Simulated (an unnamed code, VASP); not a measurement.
NbTe4Mo: VASP beside the unnamed code

Contents of INCAR:

```
  PREC = Accurate
  ENCUT = 600
  EDIFF = 1E-7
  ISMEAR = 0
  SIGMA = 0.1
  LREAL = F
  LASPH = T
  NELM = 60
  ALGO = Normal
  ISIF = 3
  LWAVE = F
  LCHARG = F
  GGA = PE
  IBRION = 2
  NSW = 100
  EDIFFG = -0.01
```

KPOINTS

```
Automatic mesh
0
Gamma
  12 12 4
```

POSCAR

```
NbTe4Mo
1.0
    3.6309656510      0.0000000000      0.0000000000
   -1.8154828255      3.1445084940      0.0000000000
    0.0000000000      0.0000000000     14.7190771926
Nb Te Mo
1 4 1
Direct
    0.3333333333      0.6666666667      0.0000000000
    0.3333333333      0.6666666667      0.3788137674
    0.6666666667      0.3333333333      0.8734703090
    0.3333333333      0.6666666667      0.6211862326
    0.6666666667      0.3333333333      0.1265296910
    0.6666666667      0.3333333333      0.5000000000
```

Input for the unnamed code:

```yaml
crystal:
  lattice:
    - [3.630965651, 0.0, 0.0]
    - [-1.8154828255, 3.144508494, 0.0]
    - [0.0, 0.0, 14.7190771926]
  atoms:
    - { symbol: Nb, position: [0.3333333333, 0.6666666667, 0.0] }
    - { symbol: Te, position: [0.3333333333, 0.6666666667, 0.3788137674] }
    - { symbol: Te, position: [0.6666666667, 0.3333333333, 0.873470309] }
    - { symbol: Te, position: [0.3333333333, 0.6666666667, 0.6211862326] }
    - { symbol: Te, position: [0.6666666667, 0.3333333333, 0.126529691] }
    - { symbol: Mo, position: [0.6666666667, 0.3333333333, 0.5] }
basis:
  ecutwfc: 420
kpoints:
  mp_grid: { grid: [12, 12, 4] }
hamiltonian:
  xc: pbe
scf:
  occupations: { method: gaussian, width: 0.1 }
output:
  forces: true
  stress: true
  eigenvalues: true
  write_density: true
  write_potential: true
  elf: true
  volumetric_format: npy
relax:
  adjacent_minimum: "off"
  f_tol: 0.01
  max_steps: 80
  cell: { stress_tol: 0.05 }
```

Alike in both runs: task relaxation of cell and atoms; functional PBE; k mesh 12 × 12 × 4; occupations gaussian, width 0.1 eV; no spin polarisation.

|  | VASP | unnamed code |
| --- | --- | --- |
| version | VASP 6.6.1 | unnamed code |
| potentials or method | VASP PAW PBE potentials, release 64 (Nb_sv, Te, Mo_sv) | scalar-relativistic, plane waves, PAW |
| plane-wave cutoff (eV) | 600 | 420 |
| valence electrons in the cell | 51 | 91 |

|  | VASP | unnamed code | unnamed code less VASP |
| --- | --- | --- | --- |
| gap on the k mesh at the Fermi level, each at its own relaxed structure (eV) | none | none | - |
| relaxed volume (Å³/atom) | 27.89 | 27.92 | +0.037 |
| relaxed length of the cell vector where the two differ most in proportion (Å) | 3.621 | 3.623 | +0.0028 |

A gap of «none» marks a metal or a gap that the smearing closes. VASP's potentials hold 51 valence electrons a cell and the unnamed code's 91, so a difference there can come from the potentials and not from the codes.

Spin-orbit coupling is off throughout.

Time and hardware:

|  | VASP | unnamed code |
| --- | --- | --- |
| wall time | not given | 6.1 min |
| run on | 1 core | 1 thread |
| processor | Intel Xeon 6975P-C (Granite Rapids) | Arm Neoverse V1 |
| launch command | `mpirun -np 1 vasp_std > vasp.out` | `dft run input.yaml --threads 1 --pin off --max-ram 2560MiB --backend cpu --events-out ev --progress --plain --runs-dir out` |

Each time is that of a single run on a shared host, so it is rough. The unnamed code's time covers its whole relaxation, of 5 steps. The unnamed code was a development build.
